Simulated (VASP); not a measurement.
# P (Imma) in VASP: single point with LDA

Aim: the single point of P with LDA.

All numbers are computed with VASP 6.6.1; they aren't measurements. Logs are shortened: lines on timing, memory, paths and dates and some standing lists are left out, and cuts for length are marked.

## Step 1: The cell of the first run

Symmetry: Imma, No. 74, orthorhombic system. The conventional cell has a = 3.383 Å, b = 5.030 Å, c = 3.718 Å, α = 90.00°, β = 90.00°, γ = 90.00°. Within 3.0 Å of P (site symmetry mm2) lie 6 P at 2.24 to 2.82 Å.

## Step 2: Single point, LDA

INCAR reads:

```
PREC     = Accurate       # precision mode
ENCUT    = 500            # plane-wave cutoff, eV
EDIFF    = 1E-6           # SCF threshold, eV
ISMEAR   = 0              # smearing method
SIGMA    = 0.05           # smearing width, eV
LREAL    = F              # projectors in reciprocal space
LASPH    = T              # aspherical terms in the spheres
NELM     = 120            # most SCF steps
ALGO     = Normal         # electronic algorithm
ISIF     = 2              # what is computed and relaxed
LWAVE    = F              # write WAVECAR
LCHARG   = F              # write CHGCAR
GGA      = CA             # functional
NBANDS   = 12             # bands
GGA_COMPAT= F
```

KPOINTS reads:

```
regular mesh
0
Gamma
  16 16 16
```

POSCAR reads:

```
P
1.0
   -1.6915100400      2.5151650400      1.8589441400
    1.6915100400     -2.5151650400      1.8589441400
    1.6915100400      2.5151650400     -1.8589441400
P
2
Direct
    0.8033091100      0.0533091100      0.7500000000
    0.1966908900      0.9466908900      0.2500000000
```

Potentials or basis: VASP PAW LDA potentials, release 64 (P).

Started as:

```sh
> cat potpaw_LDA.64/P/POTCAR > POTCAR
> mpirun -np 1 vasp_std > vasp.out
```

OUTCAR:

```text
PREC = Accurate
   ENCUT = 500
   EDIFF = 1E-6
   ISMEAR = 0
   LREAL = F
   LASPH = T
   NELM = 120
   ISIF = 2
   GGA = CA

 ion  position               nearest neighbor table
   1  0.803  0.053  0.750-   2 2.24   2 2.24   2 2.55   2 2.55   2 2.82   2 2.82
   2  0.197  0.947  0.250-   1 2.24   1 2.24   1 2.55   1 2.55   1 2.82   1 2.82

  LATTYP: Found a body centered orthorhombic cell.
 ALAT       =     3.3830200800
 B/A-ratio  =     1.0989849874
 C/A-ratio  =     1.4869347391

  Lattice vectors:

 A1 = (   1.6915100400,  -2.5151650400,  -1.8589441400)
 A2 = (  -1.6915100400,  -2.5151650400,   1.8589441400)
 A3 = (  -1.6915100400,   2.5151650400,  -1.8589441400)

Analysis of symmetry for initial positions (statically):
=====================================================================
 Subroutine PRICEL returns:
 Original cell was already a primitive cell.

 Routine SETGRP: Setting up the symmetry group for a
 body centered orthorhombic supercell.

 Subroutine GETGRP returns: Found  8 space group operations
 (whereof  4 operations were pure point group operations)
 out of a pool of  8 trial point group operations.

The static configuration has the point symmetry C_2h.
 The point group associated with its full space group is D_2h.

Analysis of symmetry for dynamics (positions and initial velocities):
=====================================================================
 Subroutine PRICEL returns:
 Original cell was already a primitive cell.

 Routine SETGRP: Setting up the symmetry group for a
 body centered orthorhombic supercell.

 Subroutine GETGRP returns: Found  8 space group operations
 (whereof  4 operations were pure point group operations)
 out of a pool of  8 trial point group operations.

The dynamic configuration has the point symmetry C_2h.
 The point group associated with its full space group is D_2h.

 Subroutine INISYM returns: Found  8 space group operations
 (whereof  4 operations are pure point group operations),
 and found     1 'primitive' translations

----------------------------------------------------------------------------------------

                                     Primitive cell

  volume of cell :      31.6350

  direct lattice vectors                    reciprocal lattice vectors
    -1.691510040  2.515165040  1.858944140     0.000000000  0.198794112  0.268969890
     1.691510040 -2.515165040  1.858944140     0.295593871  0.000000000  0.268969890
     1.691510040  2.515165040 -1.858944140     0.295593871  0.198794112  0.000000000

  length of vectors
     3.555690469  3.555690469  3.555690469     0.334460611  0.399650520  0.356223013

  position of ions in fractional coordinates (direct lattice)
     0.803309110  0.053309110  0.750000000
     0.196690890  0.946690890  0.250000000

  ion indices of the primitive-cell ions
   primitive index   ion index
                 1           1
                 2           2

----------------------------------------------------------------------------------------

 KPOINTS: regular mesh

Automatic generation of k-mesh.
 Grid dimensions read from file:
 generate k-points for:   16   16   16

 Generating k-lattice:

  Cartesian coordinates                     Fractional coordinates (reciprocal lattice)
     0.000000000  0.012424632  0.016810618     0.062500000  0.000000000  0.000000000
     0.018474617  0.000000000  0.016810618     0.000000000  0.062500000  0.000000000
     0.018474617  0.012424632  0.000000000     0.000000000  0.000000000  0.062500000

  Length of vectors
     0.020903788  0.024978157  0.022263938

  Shift w.r.t. Gamma in fractional coordinates (k-lattice)
     0.000000000  0.000000000  0.000000000

 Subroutine IBZKPT returns following result:
 ===========================================

 Found    621 irreducible k-points:

 Following reciprocal coordinates:
            Coordinates               Weight
  0.000000  0.000000  0.000000      1.000000
  0.062500  0.000000  0.000000      4.000000
  0.125000  0.000000  0.000000      4.000000
  0.187500 -0.000000  0.000000      4.000000
  0.250000  0.000000  0.000000      4.000000
  0.312500  0.000000  0.000000      4.000000
[... 16 lines left out ...]
 -0.187500  0.062500 -0.000000      8.000000
 -0.125000  0.062500  0.000000      8.000000
 [... further k-points ...]
   k-points           NKPTS =    621   k-points in BZ     NKDIM =    621   number of bands    NBANDS=     12
   number of dos      NEDOS =    301   number of ions     NIONS =      2
   total plane-waves  NPLWV =  21952
   dimension x,y,z NGX =    28 NGY =   28 NGZ =   28
   dimension x,y,z NGXF=    56 NGYF=   56 NGZF=   56
   ions per type =               2
   NGX,Y,Z   is equivalent  to a cutoff of  13.09, 13.09, 13.09 a.u.
   NGXF,Y,Z  is equivalent  to a cutoff of  26.18, 26.18, 26.18 a.u.
 SYSTEM =  unknown system
   PREC   = accura    normal or accurate (medium, high low for compatibility)
   ISTART =      0    job   : 0-new  1-cont  2-samecut
   ICHARG =      2    charge: 1-file 2-atom 10-const
   ISPIN  =      1    spin polarized calculation?
   LNONCOLLINEAR =      F non collinear calculations
   LSORBIT =      F    spin-orbit coupling
   LASPH  =      T    aspherical Exc in radial PAW
   ENCUT  =  500.0 eV  36.75 Ry    6.06 a.u.   6.48  6.48  6.48*2*pi/ulx,y,z
   NELM   =    120;   NELMIN=  2; NELMDL= -5     # of ELM steps
   EDIFF  = 0.1E-05   stopping-criterion for ELM
   LREAL  =      F    real-space projection
   EDIFFG = 0.1E-04   stopping-criterion for IOM
   NSW    =      0    number of steps for IOM
   IBRION =     -1    ionic relax: 0-MD 1-quasi-New 2-CG
   NFREE  =      0    steps in history (QN), initial steepest desc. (CG)
   ISIF   =      2    stress and relaxation
   ISYM   =      2    0-nonsym 1-usesym 2-fastsym
   POTIM  = 0.5000    time-step for ionic-motion
   TEBEG  =    0.0;   TEEND  =   0.0 temperature during run
   PSTRESS=    0.0 pullay stress
   NELECT =      10.0000    total number of electrons
   NUPDOWN=      -1.0000    fix difference up-down
   EMIN   =  10.00;   EMAX   =-10.00  energy-range for DOS
   EFERMI =   0.00;   METHOD = LEGACY
   ISMEAR =     0;   SIGMA  =   0.05  broadening in eV -4-tet -1-fermi 0-gaus
   EFERMI_NEDOS =   21; number of points for ismear=-14 and -15
   IALGO  =     38    algorithm
   IMIX   =      4    mixing-type and parameters
     AMIX     =   0.40;   BMIX     =  1.00
     AMIX_MAG =   1.60;   BMIX_MAG =  1.00
  volume/ion in A,a.u.               =      15.82       106.74
  Fermi-wavevector in a.u.,A,eV,Ry     =   1.115199  2.107421 16.921141  1.243669
  Thomas-Fermi vector in A             =   2.251801
   LORBIT       =      0    0 simple, 1 ext, 2 COOP (PROOUT), +10 PAW based schemes
   GGA     = CA    functional components
   LHFCALC =     F    Hartree Fock is set to
   AEXX    =    0.0000 exact exchange contribution
   IVDW    =     0    specifies the selected vdW correction
   LEPSILON=     F    determine dielectric tensor
   LRPA    =     F    only Hartree local field effects (RPA)
 non-spin polarized calculation
 Gauss-broadening in eV      SIGMA  =   0.05
  energy-cutoff  :      500.00
  volume of cell :       31.63
 maximum number of plane-waves:       824
 NGX is ok and might be reduce to    28

 number of electron      10.0000000 magnetization

 number of electron       9.9999999 magnetization

 Free energy of the ion-electron system (eV)
  ---------------------------------------------------
  ext. energy  EPLUGINS =         0.00000000
  ---------------------------------------------------
  free energy    TOTEN  =       -12.09632066 eV

  energy without entropy =      -12.09613732  energy(sigma->0) =      -12.09622899

 E-fermi :   8.9634     XC(G=0): -10.9916

 val. band max:        8.9417166245   @ k =  -0.1250  -0.1250   0.0625
 cond. band min:       8.9944465478   @ k =   0.5000   0.5000   0.5000
 fundamental gap:      0.0527299233
 Fermi energy:         8.9634488890

 k-point     1 :       0.0000    0.0000    0.0000
  band No.  band energies     occupation
      1      -7.4461      2.00000
      2       5.8252      2.00000
      3       5.8581      2.00000
      4       6.0875      2.00000
      5       6.7452      2.00000
      6      10.3491      0.00000
      7      11.2708      0.00000
      8      13.0379      0.00000
      9      14.0815      0.00000
     10      15.3327      0.00000
     11      15.7936      0.00000
     12      15.8997      0.00000

 k-point     2 :       0.0625    0.0000    0.0000
  band No.  band energies     occupation
      1      -7.3910      2.00000
      2       4.7488      2.00000
      3       6.0673      2.00000
      4       6.3899      2.00000
      5       7.0936      2.00000
      6      10.4687      0.00000
      7      11.2103      0.00000
      8      12.7680      0.00000
      9      14.1860      0.00000
     10      14.6930      0.00000
     11      15.6801      0.00000
     12      16.7757      0.00000

 k-point     3 :       0.1250    0.0000    0.0000
  band No.  band energies     occupation
      1      -7.2267      2.00000
      2       3.5223      2.00000
      3       6.0125      2.00000
      4       6.4358      2.00000
      5       7.7042      2.00000
      6      10.7085      0.00000
      7      11.0480      0.00000
      8      12.1659      0.00000
      9      14.2552      0.00000
     10      14.5340      0.00000
     11      15.4304      0.00000
     12      17.8416      0.00000

 k-point     4 :       0.1875   -0.0000    0.0000
  band No.  band energies     occupation
      1      -6.9563      2.00000
      2       2.2747      2.00000
      3       5.9378      2.00000
      4       6.4361      2.00000
      5       8.0918      2.00000
      6      10.5010      0.00000
      7      11.1226      0.00000
      8      11.5012      0.00000
      9      14.4036      0.00000
     10      15.1157      0.00000
     11      15.2796      0.00000
     12      19.0709      0.00000

 k-point     5 :       0.2500    0.0000    0.0000
  band No.  band energies     occupation
      1      -6.5864      2.00000
      2       1.0634      2.00000
      3       5.8598      2.00000
      4       6.4666      2.00000
      5       8.2508      2.00000
      6      10.0275      0.00000
      7      10.8921      0.00000
      8      11.1856      0.00000
      9      15.0901      0.00000
     10      15.3907      0.00000
     11      15.8994      0.00000
     12      20.4546      0.00000
[... 228 lines left out ...]
      1      -6.3758      2.00000
      2       0.6853      2.00000
      3       5.2340      2.00000
      4       6.8843      2.00000
      5       7.9957      2.00000
      6       9.9601      0.00000
      7      10.3584      0.00000
      8      11.6562      0.00000
      9      15.0344      0.00000
     10      15.3592      0.00000
     11      17.0930      0.00000
     12      20.0506      0.00000

 k-point    22 :      -0.2500    0.0625   -0.0000
  band No.  band energies     occupation
      1      -6.7776      2.00000
      2       1.8629      2.00000
      3       5.3259      2.00000
      4       6.7399      2.00000
      5       8.1359      2.00000
      6      10.2388      0.00000
      7      10.7536      0.00000
      8      11.7791      0.00000
      9      14.2410      0.00000
     10      15.2282      0.00000
     11      16.0878      0.00000
     12      18.7551      0.00000

 k-point    23 :      -0.1875    0.0625   -0.0000
  band No.  band energies     occupation
      1      -7.0840      2.00000
      2       3.0812      2.00000
      3       5.4487      2.00000
      4       6.5790      2.00000
      5       8.0162      2.00000
      6      10.4500      0.00000
      7      11.0618      0.00000
      8      12.1129      0.00000
      9      13.8293      0.00000
     10      14.9232      0.00000
     11      15.5387      0.00000
     12      17.7341      0.00000

 k-point    24 :      -0.1250    0.0625    0.0000
  band No.  band energies     occupation
      1      -7.2862      2.00000
      2       4.2537      2.00000
      3       5.5983      2.00000
      4       6.3812      2.00000
      5       7.6273      2.00000
      6      10.4211      0.00000
      7      11.3616      0.00000
      8      12.5360      0.00000
      9      13.9365      0.00000
     10      14.4513      0.00000
     11      15.2507      0.00000
     12      17.2393      0.00000

 [... further k-points ...]
[... 5 lines left out ...]
  --------------------------------------------------------------------------------------
  -------------------------------------------------------------------------------------
  Total       -0.3247258     -0.5701307     -0.4535720      0.0000000     -0.0000000      0.0000000
  in kB      -16.4459876    -28.8747090    -22.9715038      0.0000000     -0.0000000      0.0000000
  external PRESSURE =     -22.7640668 kB  Pullay stress =       0.0000000 kB

 VOLUME and BASIS-vectors are now :
 -----------------------------------------------------------------------------
  energy-cutoff  :      500.00
  volume of cell :       31.63
      direct lattice vectors                 reciprocal lattice vectors
    -1.691510040  2.515165040  1.858944140     0.000000000  0.198794112  0.268969890
     1.691510040 -2.515165040  1.858944140     0.295593871  0.000000000  0.268969890
     1.691510040  2.515165040 -1.858944140     0.295593871  0.198794112  0.000000000

 POSITION                                       TOTAL-FORCE (eV/Angst)
 -----------------------------------------------------------------------------------
      0.00000      3.77275      0.19820        -0.000000     -0.000000     -0.269824
      1.69151     -1.25758      1.66075         0.000000      0.000000      0.269824
 -----------------------------------------------------------------------------------
    total drift:                                0.000000     -0.000000     -0.000000

  FREE ENERGIE OF THE ION-ELECTRON SYSTEM (eV)
  ---------------------------------------------------
  free  energy   TOTEN  =       -12.0963206613 eV

  energy  without entropy=      -12.0961373203  energy(sigma->0) =      -12.09622899
```

Wall time 2.6 min (1 thread of Intel Xeon (Emerald Rapids), shared host); peak memory 0.27 GiB.

What came out:

| Property | Result |
| --- | --- |
| Free energy | -12.0963 eV |
| Pressure | -2.3 GPa |
| Largest force | 0.270 eV/Å |
| Band gap on the k mesh | zero (bands 5 and 6 overlap by 1.17 eV) |

Forces in eV/Å, atoms in the order of the input:
```
P    0.000  0.000 -0.270
P    0.000  0.000  0.270
```

Stress tensor (GPa, compression positive):
```
-1.64  0.00  0.00
 0.00 -2.89  0.00
 0.00  0.00 -2.30
```

Levels at points of the mesh, in eV from the Fermi level:
```tsv
k point	band 3	band 4	band 5	band 6	band 7	band 8
(0.00, 0.00, 0.00)	-3.11	-2.88	-2.22	1.39	2.31	4.07
(0.50, 0.00, 0.00)	-3.26	-1.81	-1.61	0.29	0.73	1.79
(0.00, 0.50, 0.00)	-6.50	-5.48	-5.17	0.27	6.75	7.03
(0.50, 0.50, 0.00)	-3.42	-3.42	-0.12	-0.12	0.14	0.14
(0.50, 0.50, 0.50)	-7.88	-5.31	-5.13	0.03	6.49	8.33
```

The gap in the log of VASP goes by the Fermi energy; the results here count the filled bands.